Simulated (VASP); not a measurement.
# AlIn2Sb2As (P-3m1) in VASP: a series of runs

AlIn2Sb2As is run at these levels: PBE; tasks: single point, relaxation of cell and atoms.

Program: VASP 6.6.1. These are calculated values, not measurements. Logs are shortened: lines on timing, memory, paths and dates and some standing lists are left out, and cuts for length are marked.

## Step 1: The cell of the first run

Symmetry: P-3m1, No. 164, trigonal system. The conventional cell has a = 4.492 Å, b = 4.492 Å, c = 7.542 Å, α = 90.00°, β = 90.00°, γ = 120.00°. Within 4.3 Å of Al (site symmetry -3m) lie 6 Sb at 3.29 Å and 6 In at 3.64 Å and 2 As at 3.77 Å. Within 3.7 Å of In (site symmetry 3m) lie 4 Sb at 2.65 to 2.95 Å and 3 As at 2.86 Å and 3 In at 3.55 Å and 3 Al at 3.64 Å. Sb (site symmetry 3m) has 4 In at 2.65 to 2.95 Å and 3 As at 3.13 Å and 3 Al at 3.29 Å within 3.5 Å. Within 3.8 Å of As (site symmetry -3m) lie 6 In at 2.86 Å and 6 Sb at 3.13 Å and 2 Al at 3.77 Å.

The cell was generated, and may not be a known phase.

## Step 2: Single point, PBE

File INCAR:

```
ALGO = Normal
EDIFF = 1E-6
ENCUT = 520
GGA = PE
ISIF = 2
ISMEAR = 0
LASPH = T
LCHARG = F
LREAL = F
LWAVE = F
NBANDS = 31
NELM = 100
PREC = Accurate
SIGMA = 0.1
```

File KPOINTS:

```
k-points
0
Gamma
  6 6 2
```

File POSCAR:

```
AlIn2Sb2As
1.0
    4.4922533700      0.0000000000      0.0000000000
   -2.2461266800      3.8904055400      0.0000000000
    0.0000000000      0.0000000000      7.5424408200
Al In Sb As
1 2 2 1
Direct
    0.0000000000      0.0000000000      0.0000000000
    0.3333333300      0.6666666700      0.3393990100
    0.6666666700      0.3333333300      0.6606009900
    0.3333333300      0.6666666700      0.7311559900
    0.6666666700      0.3333333300      0.2688440100
    0.0000000000      0.0000000000      0.5000000000
```

Potentials or basis: VASP PAW PBE potentials, release 64 (Al, In_d, Sb, As).

Command:

```console
cat potpaw_PBE.64/Al/POTCAR potpaw_PBE.64/In_d/POTCAR potpaw_PBE.64/Sb/POTCAR potpaw_PBE.64/As/POTCAR > POTCAR
mpirun -np 1 vasp_std > vasp.out
```

OUTCAR:

```text
EDIFF = 1E-6
   ENCUT = 520
   GGA = PE
   ISIF = 2
   ISMEAR = 0
   LASPH = T
   LREAL = F
   NELM = 100
   PREC = Accurate

 ion  position               nearest neighbor table
   1  0.000  0.000  0.000-   4 3.29   5 3.29   4 3.29   5 3.29   5 3.29   4 3.29   2 3.64   3 3.64
                             2 3.64   3 3.64   2 3.64   3 3.64
   2  0.333  0.667  0.339-   5 2.65   5 2.65   5 2.65   6 2.86   6 2.86   6 2.86   4 2.95   3 3.55
                             3 3.55   3 3.55   1 3.64   1 3.64   1 3.64
   3  0.667  0.333  0.661-   4 2.65   4 2.65   4 2.65   6 2.86   6 2.86   6 2.86   5 2.95   2 3.55
                             2 3.55   2 3.55   1 3.64   1 3.64   1 3.64
   4  0.333  0.667  0.731-   3 2.65   3 2.65   3 2.65   2 2.95   6 3.13   6 3.13   6 3.13   1 3.29
                             1 3.29   1 3.29
   5  0.667  0.333  0.269-   2 2.65   2 2.65   2 2.65   3 2.95   6 3.13   6 3.13   6 3.13   1 3.29
                             1 3.29   1 3.29
   6  0.000  0.000  0.500-   2 2.86   3 2.86   2 2.86   3 2.86   3 2.86   2 2.86   4 3.13   5 3.13
                             5 3.13   4 3.13   5 3.13   4 3.13

  LATTYP: Found a hexagonal cell.
 ALAT       =     4.4922533700
 C/A-ratio  =     1.6789882936

  Lattice vectors:

 A1 = (   4.4922533700,   0.0000000000,   0.0000000000)
 A2 = (  -2.2461266800,   3.8904055400,   0.0000000000)
 A3 = (   0.0000000000,   0.0000000000,   7.5424408200)

Analysis of symmetry for initial positions (statically):
=====================================================================
 Subroutine PRICEL returns:
 Original cell was already a primitive cell.

 Routine SETGRP: Setting up the symmetry group for a
 hexagonal supercell.

 Subroutine GETGRP returns: Found 12 space group operations
 (whereof 12 operations were pure point group operations)
 out of a pool of 24 trial point group operations.

The static configuration has the point symmetry D_3d.

Analysis of symmetry for dynamics (positions and initial velocities):
=====================================================================
 Subroutine PRICEL returns:
 Original cell was already a primitive cell.

 Routine SETGRP: Setting up the symmetry group for a
 hexagonal supercell.

 Subroutine GETGRP returns: Found 12 space group operations
 (whereof 12 operations were pure point group operations)
 out of a pool of 24 trial point group operations.

The dynamic configuration has the point symmetry D_3d.

 Subroutine INISYM returns: Found 12 space group operations
[... 97 lines left out ...]
   NSW    =      0    number of steps for IOM
   IBRION =     -1    ionic relax: 0-MD 1-quasi-New 2-CG
   NFREE  =      0    steps in history (QN), initial steepest desc. (CG)
   ISIF   =      2    stress and relaxation
   ISYM   =      2    0-nonsym 1-usesym 2-fastsym
   POTIM  = 0.5000    time-step for ionic-motion
   TEBEG  =    0.0;   TEEND  =   0.0 temperature during run
   PSTRESS=    0.0 pullay stress
   NELECT =      44.0000    total number of electrons
   NUPDOWN=      -1.0000    fix difference up-down
   EMIN   =  10.00;   EMAX   =-10.00  energy-range for DOS
   EFERMI =   0.00;   METHOD = LEGACY
   ISMEAR =     0;   SIGMA  =   0.10  broadening in eV -4-tet -1-fermi 0-gaus
   EFERMI_NEDOS =   21; number of points for ismear=-14 and -15
   IALGO  =     38    algorithm
   IMIX   =      4    mixing-type and parameters
     AMIX     =   0.40;   BMIX     =  1.00
     AMIX_MAG =   1.60;   BMIX_MAG =  1.00
  volume/ion in A,a.u.               =      21.97       148.26
  Fermi-wavevector in a.u.,A,eV,Ry     =   1.135626  2.146022 17.546709  1.289647
  Thomas-Fermi vector in A             =   2.272331
   LORBIT       =      0    0 simple, 1 ext, 2 COOP (PROOUT), +10 PAW based schemes
   GGA     = PE    functional components
   LHFCALC =     F    Hartree Fock is set to
   AEXX    =    0.0000 exact exchange contribution
   IVDW    =     0    specifies the selected vdW correction
   LEPSILON=     F    determine dielectric tensor
   LRPA    =     F    only Hartree local field effects (RPA)
 non-spin polarized calculation
 Gauss-broadening in eV      SIGMA  =   0.10
  energy-cutoff  :      520.00
  volume of cell :      131.82
 maximum number of plane-waves:      3604
 NGX is ok and might be reduce to    36

 number of electron      43.9999995 magnetization

 Free energy of the ion-electron system (eV)
  ---------------------------------------------------
  ext. energy  EPLUGINS =         0.00000000
  ---------------------------------------------------
  free energy    TOTEN  =       -16.88134178 eV

  energy without entropy =      -16.85768791  energy(sigma->0) =      -16.86951485

 E-fermi :   8.8727     XC(G=0): -10.4902

 val. band max:        8.8350362572   @ k =   0.1667  -0.0000   0.5000
 cond. band min:       8.9309277006   @ k =   0.3333   0.1667   0.5000
 fundamental gap:      0.0958914434
 Fermi energy:         8.8727492206

 k-point     1 :       0.0000    0.0000    0.0000
  band No.  band energies     occupation
      1      -6.6186      2.00000
      2      -6.5556      2.00000
      3      -6.5556      2.00000
      4      -6.4734      2.00000
      5      -6.4734      2.00000
      6      -6.4464      2.00000
[... 465 lines left out ...]
     30      14.0388      0.00000
     31      16.5435      0.00000

------------------------ aborting loop because EDIFF is reached ----------------------------------------

  FORCE on cell =-STRESS in cart. coord.  units (eV):
  Direction    XX          YY          ZZ          XY          YZ          ZX
  --------------------------------------------------------------------------------------
  -------------------------------------------------------------------------------------
  Total       23.7682696     23.7682697      9.8582074      0.0000000      0.0000000     -0.0000000
  in kB      288.8930664    288.8930666    119.8222591      0.0000004      0.0000000     -0.0000000
  external PRESSURE =     232.5361307 kB  Pullay stress =       0.0000000 kB

 VOLUME and BASIS-vectors are now :
 -----------------------------------------------------------------------------
  energy-cutoff  :      520.00
  volume of cell :      131.82
      direct lattice vectors                 reciprocal lattice vectors
     4.492253370  0.000000000  0.000000000     0.222605432  0.128521305  0.000000000
    -2.246126680  3.890405540  0.000000000     0.000000000  0.257042612  0.000000000
     0.000000000  0.000000000  7.542440820     0.000000000  0.000000000  0.132583075

 POSITION                                       TOTAL-FORCE (eV/Angst)
 -----------------------------------------------------------------------------------
      0.00000      0.00000      0.00000         0.000000      0.000000      0.000000
     -0.00000      2.59360      2.55990        -0.000000      0.000000     -0.589796
      2.24613      1.29680      4.98254        -0.000000      0.000000      0.589796
     -0.00000      2.59360      5.51470         0.000000      0.000000      2.991635
      2.24613      1.29680      2.02774         0.000000      0.000000     -2.991635
      0.00000      0.00000      3.77122         0.000000      0.000000      0.000000
 -----------------------------------------------------------------------------------
    total drift:                               -0.000000      0.000000      0.000000

  FREE ENERGIE OF THE ION-ELECTRON SYSTEM (eV)
  ---------------------------------------------------
  free  energy   TOTEN  =       -16.8813417827 eV

  energy  without entropy=      -16.8576879082  energy(sigma->0) =      -16.86951485
```

stdout:

```text
POSCAR found type information on POSCAR AlInSbAs
 POSCAR found :  4 types and       6 ions
 scaLAPACK will be used
 LDA part: xc-table for (Slater+PW92), standard interpolation
 POSCAR, INCAR and KPOINTS ok, starting setup
 FFT: planning ... GRIDC
 FFT: planning ... GRID_SOFT
 FFT: planning ... GRID
 WAVECAR not read
 entering main loop
```

Run time: 34 s. Hardware: 1 thread of Intel Xeon 6975P-C (Granite Rapids), shared host; peak memory 0.28 GiB.

Results:

```
Free energy            : -16.8813 eV
Pressure               : 23.3 GPa
Largest force          : 2.992 eV/Å
Band gap on the k mesh : zero (bands 22 and 23 overlap by 1.04 eV)
```

Forces in eV/Å, atoms in the order of the input:
```
Al   0.000  0.000  0.000
In   0.000  0.000 -0.590
In   0.000  0.000  0.590
Sb   0.000  0.000  2.992
Sb   0.000  0.000 -2.992
As   0.000  0.000  0.000
```

Caveat: the k points lie up to 0.42 Å⁻¹ apart, too coarse for converged energies and pressures of a metal; spin-orbit coupling is left out, which moves the levels of the heavy elements; forces of over 1 eV/Å act on the atoms, so gaps and moduli don't describe the material at rest.

## Step 3: Single point, PBE

This run uses another cell than the first one, of 24.85 Å³/atom.

File INCAR:

```
PREC = Accurate
ENCUT = 520
EDIFF = 1E-6
ISMEAR = 0
SIGMA = 0.1
LREAL = F
LASPH = T
NELM = 60
ALGO = Normal
ISIF = 2
LWAVE = F
LCHARG = F
GGA = PE
NBANDS = 31
```

File KPOINTS:

```
Automatic mesh
0
Gamma
  6 6 2
```

File POSCAR:

```
AlIn2Sb2As
1.0
    4.9148011969     -0.0000000032      0.0000000000
   -2.4574005957      4.2563426927      0.0000000000
    0.0000000000      0.0000000000      7.1280507624
Al In Sb As
1 2 2 1
Direct
    0.0000000000      0.0000000000      0.0000000000
    0.3333333333      0.6666666667      0.3575302761
    0.6666666667      0.3333333333      0.6424697239
    0.3333333333      0.6666666667      0.8685483439
    0.6666666667      0.3333333333      0.1314516561
    0.0000000000      0.0000000000      0.5000000000
```

Potentials or basis: VASP PAW PBE potentials, release 64 (Al, In_d, Sb, As).

Command:

```console
cat potpaw_PBE.64/Al/POTCAR potpaw_PBE.64/In_d/POTCAR potpaw_PBE.64/Sb/POTCAR potpaw_PBE.64/As/POTCAR > POTCAR
mpirun -np 1 vasp_std > vasp.out
```

OUTCAR:

```text
PREC = Accurate
   ENCUT = 520
   EDIFF = 1E-6
   ISMEAR = 0
   LREAL = F
   LASPH = T
   NELM = 60
   ISIF = 2
   GGA = PE

 ion  position               nearest neighbor table
   1  0.000  0.000  0.000-   4 2.99   5 2.99   5 2.99   4 2.99   5 2.99   4 2.99
   2  0.333  0.667  0.358-   6 3.01   6 3.01   6 3.01   5 3.26   5 3.26   5 3.26   4 3.49   3 3.49
                             3 3.49   3 3.49   4 3.64
   3  0.667  0.333  0.642-   6 3.01   6 3.01   6 3.01   4 3.26   4 3.26   4 3.26   5 3.49   2 3.49
                             2 3.49   2 3.49   5 3.64
[... 677 lines left out ...]
  Total       -0.0226785     -0.0226785      0.0287251      0.0000000      0.0000000      0.0000000
  in kB       -0.2436754     -0.2436754      0.3086442      0.0000000      0.0000000      0.0000000
  external PRESSURE =      -0.0595689 kB  Pullay stress =       0.0000000 kB

 VOLUME and BASIS-vectors are now :
 -----------------------------------------------------------------------------
  energy-cutoff  :      520.00
  volume of cell :      149.11
      direct lattice vectors                 reciprocal lattice vectors
     4.914801197 -0.000000003  0.000000000     0.203467030  0.117471744  0.000000000
    -2.457400596  4.256342693  0.000000000     0.000000000  0.234943488  0.000000000
     0.000000000  0.000000000  7.128050762     0.000000000  0.000000000  0.140290808

 POSITION                                       TOTAL-FORCE (eV/Angst)
 -----------------------------------------------------------------------------------
      0.00000      0.00000      0.00000        -0.000000     -0.000000      0.000000
      0.00000      2.83756      2.54849         0.000000     -0.000000      0.019911
      2.45740      1.41878      4.57956        -0.000000      0.000000     -0.019911
      0.00000      2.83756      6.19106         0.000000      0.000000      0.015184
      2.45740      1.41878      0.93699        -0.000000     -0.000000     -0.015184
      0.00000      0.00000      3.56403        -0.000000     -0.000000      0.000000
 -----------------------------------------------------------------------------------
    total drift:                                0.000000     -0.000000     -0.000000

  FREE ENERGIE OF THE ION-ELECTRON SYSTEM (eV)
  ---------------------------------------------------
  free  energy   TOTEN  =       -20.6991801324 eV

  energy  without entropy=      -20.6726342533  energy(sigma->0) =      -20.68590719
```

Wall time 38 s (1 thread of Intel Xeon 6975P-C (Granite Rapids), shared host); peak memory 0.32 GiB.

What came out:

```yaml
Free_energy: -20.6992 eV
Pressure: 0.0 GPa
Largest_force: 0.020 eV/Å
Band_gap_on_the_k_mesh: zero (bands 22 and 23 overlap by 1.51 eV)
```

Forces in eV/Å, atoms in the order of the input:
```
Al   0.000  0.000  0.000
In   0.000  0.000  0.020
In   0.000  0.000 -0.020
Sb   0.000  0.000  0.015
Sb   0.000  0.000 -0.015
As   0.000  0.000  0.000
```

Caveat: the k points lie up to 0.44 Å⁻¹ apart, too coarse for converged energies and pressures of a metal; spin-orbit coupling is left out, which moves the levels of the heavy elements.

## Step 4: Relaxation of cell and atoms, PBE

File INCAR:

```
  PREC = Accurate
  ENCUT = 600
  EDIFF = 1E-6
  ISMEAR = 0
  SIGMA = 0.1
  LREAL = F
  LASPH = T
  NELM = 80
  ALGO = Normal
  ISIF = 3
  LWAVE = F
  LCHARG = F
  GGA = PE
  IBRION = 2
  NSW = 90
  EDIFFG = -0.04
```

KPOINTS is that of step 3.

File POSCAR:

```
AlIn2Sb2As
1.0
    4.4922533700      0.0000000000      0.0000000000
   -2.2461266800      3.8904055400      0.0000000000
    0.0000000000      0.0000000000      7.5424408200
Al In Sb As
1 2 2 1
Direct
    0.0000000000      0.0000000000      0.0000000000
    0.3333333300      0.6666666700      0.3393990100
    0.6666666700      0.3333333300      0.6606009900
    0.3333333300      0.6666666700      0.7311559900
    0.6666666700      0.3333333300      0.2688440100
    0.0000000000      0.0000000000      0.5000000000
```

Command:

```console
cat potpaw_PBE.64/Al/POTCAR potpaw_PBE.64/In_d/POTCAR potpaw_PBE.64/Sb/POTCAR potpaw_PBE.64/As/POTCAR > POTCAR
mpirun -np 1 vasp_std > vasp.out
```

Run time: 21 min. Hardware: 1 thread of Intel Xeon 6975P-C (Granite Rapids), shared host; peak memory 0.32 GiB.

The run converged. Its results:

```
Free energy                           : -21.3582 eV
Relaxed volume                        : 25.51 Å³/atom
Relaxed cell                          : a = 5.582 Å, b = 5.582 Å, c = 5.672 Å, α = 90.00°, β = 90.00°, γ = 120.00°
Space group after relaxing (to 0.1 Å) : P6/mmm (No. 191)
Energy gained by relaxing             : 746.1 meV/atom
Ionic steps                           : 59
Pressure after relaxing               : 0.0 GPa
Largest force after relaxing          : 0.029 eV/Å
Band gap on the k mesh                : zero (bands 22 and 23 overlap by 2.89 eV)
```

Forces in eV/Å, atoms in the order of the input:
```
Al   0.000  0.000  0.000
In   0.000  0.000  0.029
In   0.000  0.000 -0.029
Sb   0.000  0.000  0.027
Sb   0.000  0.000 -0.027
As   0.000  0.000  0.000
```

Stress tensor (GPa, compression positive):
```
 0.01  0.00  0.00
 0.00  0.01  0.00
 0.00  0.00 -0.15
```

The path:
| step | energy change (eV) | largest force (eV/Å) | pressure (GPa) | volume (Å³) |
| --- | --- | --- | --- | --- |
| 1 | 0.0000 | 2.9917 | 23.27 | 131.82 |
| 3 | -2.6815 | 0.5711 | -0.78 | 170.90 |
| 5 | -2.8062 | 0.5240 | -0.89 | 168.98 |
| 7 | -2.1157 | 3.6290 | 8.44 | 140.40 |
| 9 | -3.2208 | 0.7356 | -0.01 | 156.66 |
| 11 | -3.4589 | 0.2531 | -1.08 | 153.74 |
| 13 | -3.4751 | 0.3989 | 0.09 | 150.25 |
| 15 | -3.5432 | 0.4455 | 1.31 | 146.42 |
| 17 | -3.5514 | 0.6348 | 1.90 | 144.91 |
| 19 | -3.5785 | 0.7170 | 1.73 | 145.32 |
| 21 | -3.6925 | 0.9825 | 1.07 | 147.17 |
| 23 | -3.8952 | 1.5852 | -0.17 | 154.71 |
| 25 | -4.1365 | 1.1081 | -1.01 | 157.70 |
| 27 | -4.3315 | 0.2511 | -1.35 | 157.93 |
| 29 | -4.3659 | 0.2245 | 0.31 | 152.21 |
| 31 | -4.3829 | 0.1166 | -0.16 | 152.65 |
| 33 | -4.3851 | 0.1191 | 0.00 | 152.21 |
| 35 | -4.3889 | 0.0928 | 0.38 | 151.15 |
| 37 | -4.3962 | 0.1584 | 0.06 | 151.95 |
| 39 | -4.4024 | 0.2429 | -0.29 | 152.96 |
| 41 | -4.4166 | 0.2220 | -0.05 | 152.41 |
| 43 | -4.4263 | 0.5556 | 1.05 | 149.95 |
| 45 | -4.4431 | 0.3327 | 0.61 | 150.60 |
| 47 | -4.4505 | 0.3748 | 0.57 | 151.01 |
| 49 | -4.4655 | 0.1804 | 0.09 | 152.32 |
| 51 | -4.4688 | 0.0706 | -0.25 | 153.32 |
| 53 | -4.4719 | 0.1135 | 0.03 | 152.89 |
| 55 | -4.4732 | 0.0851 | 0.04 | 152.99 |
| 57 | -4.4747 | 0.0772 | -0.17 | 153.45 |
| 59 | -4.4765 | 0.0292 | -0.04 | 153.06 |

Final structure:
```yaml
crystal:
  lattice:
    - [5.58202, 0.00000, 0.00000]
    - [-2.79101, 4.83417, 0.00000]
    - [0.00000, 0.00000, 5.67204]
  atoms:
    - { symbol: Al, position: [0.00000, 0.00000, 0.00000] }
    - { symbol: In, position: [0.33333, 0.66667, 0.49379] }
    - { symbol: In, position: [0.66667, 0.33333, 0.50621] }
    - { symbol: Sb, position: [0.33333, 0.66667, 0.99436] }
    - { symbol: Sb, position: [0.66667, 0.33333, 0.00564] }
    - { symbol: As, position: [0.00000, 0.00000, 0.50000] }
```

Levels at points of the mesh, in eV from the Fermi level:
| k point | band 20 | band 21 | band 22 | band 23 | band 24 | band 25 |
| --- | --- | --- | --- | --- | --- | --- |
| (0.00, 0.00, 0.00) | -2.10 | -1.93 | -1.86 | -0.91 | -0.46 | -0.46 |
| (0.50, 0.00, 0.00) | -2.41 | -2.13 | -0.39 | 0.07 | 1.02 | 1.42 |
| (0.00, 0.00, 0.50) | -2.29 | -2.00 | -2.00 | -0.84 | -0.84 | 0.20 |
| (0.50, 0.00, 0.50) | -0.39 | 0.30 | 1.33 | 1.43 | 1.75 | 1.99 |

Caveat: the k points lie up to 0.55 Å⁻¹ apart in the final cell, too coarse for converged energies and pressures of a metal; the volume moved by over 15 % at a fixed basis, so the end points are rough; the highest band is partly filled, so the run has too few bands; spin-orbit coupling is left out, which moves the levels of the heavy elements.

(Part 1 of 2 ends here.)

The gap in the log of VASP goes by the Fermi energy; the results here count the filled bands.